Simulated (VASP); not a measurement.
# CsBa3C3: relaxation of cell and atoms with PBE

The system is CsBa3C3.

```
Cs Ba C
1.0
     5.92082    0.00000    0.00000
     0.00000    5.92082    0.00000
     0.00000    0.00000    5.92082
Cs Ba C
1 3 3
Direct
  0.00000 0.00000 0.00000
  0.50000 0.00000 0.00000
  0.00000 0.50000 0.00000
  0.00000 0.00000 0.50000
  0.00000 0.50000 0.50000
  0.50000 0.00000 0.50000
  0.50000 0.50000 0.00000
```

The cell was built from a structure type or drawn by symmetry, and may not be a known phase.

```
Program                : VASP 6.6.1
Task                   : relaxation of cell and atoms
Functional             : PBE
Potentials or basis    : VASP PAW PBE potentials, release 64 (Cs_sv, Ba_sv, C)
Cutoff                 : 600 eV
k mesh                 : 4 × 4 × 4
Occupations            : gaussian, width 0.1 eV
Spin                   : no spin polarisation
Dipole correction      : no
Further INCAR settings : ALGO = Fast; EDIFF = 1e-06; IBRION = 2; EDIFFG = -0.04; NSW = 90; ISIF = 3
```

```yaml
Relaxed_volume: 34.69 Å³/atom
Relaxed_cell: a = 6.239 Å, b = 6.239 Å, c = 6.239 Å, α = 90.00°, β = 90.00°, γ = 90.00°
Space_group_after_relaxing_to_0.1_Å: Pm-3m (No. 221)
Energy_gained_by_relaxing: 85.9 meV/atom
Ionic_steps: 3
Pressure_after_relaxing: 0.0 GPa
Band_gap_on_the_k_mesh: zero (an odd number of electrons rules out a gap without spin polarisation)
```

Step by step:
| step | energy change (eV) | largest force (eV/Å) | pressure (GPa) | volume (Å³) |
| --- | --- | --- | --- | --- |
| 1 | 0.0000 | 0.0000 | 6.35 | 207.56 |
| 2 | -0.6001 | 0.0000 | -0.21 | 244.90 |
| 3 | -0.6012 | 0.0000 | 0.02 | 242.85 |

Final structure:
```
CELL_PARAMETERS angstrom
6.23898 0.00000 0.00000
0.00000 6.23898 0.00000
0.00000 0.00000 6.23898
ATOMIC_POSITIONS crystal
Cs 0.00000 0.00000 0.00000
Ba 0.50000 0.00000 0.00000
Ba 0.00000 0.50000 0.00000
Ba 0.00000 0.00000 0.50000
C 0.00000 0.50000 0.50000
C 0.50000 0.00000 0.50000
C 0.50000 0.50000 0.00000
```

Levels at points of the mesh, in eV from the Fermi level:
```csv
k point,band 23,band 24,band 25,band 26,band 27,band 28,band 29,band 30
"(0.00, 0.00, 0.00)",0.03,0.03,0.03,0.56,0.56,0.56,0.73,0.73
"(0.50, 0.00, 0.00)",-0.43,-0.37,0.28,0.43,0.43,0.44,0.44,1.00
"(0.50, 0.50, 0.00)",-0.47,-0.47,-0.19,-0.19,-0.07,0.85,1.19,1.70
"(0.50, 0.50, 0.50)",-1.07,-0.65,-0.65,-0.65,0.71,0.71,2.53,2.53
```

Wall time 7.1 min on 1 thread of Intel(R) Xeon(R) Platinum 8488C (Sapphire Rapids), with other jobs on the host, peak memory 0.38 GiB.

Caveat: the volume moved by over 15 % at a fixed basis, so the end points are rough; spin-orbit coupling is left out, which moves the levels of the heavy elements.
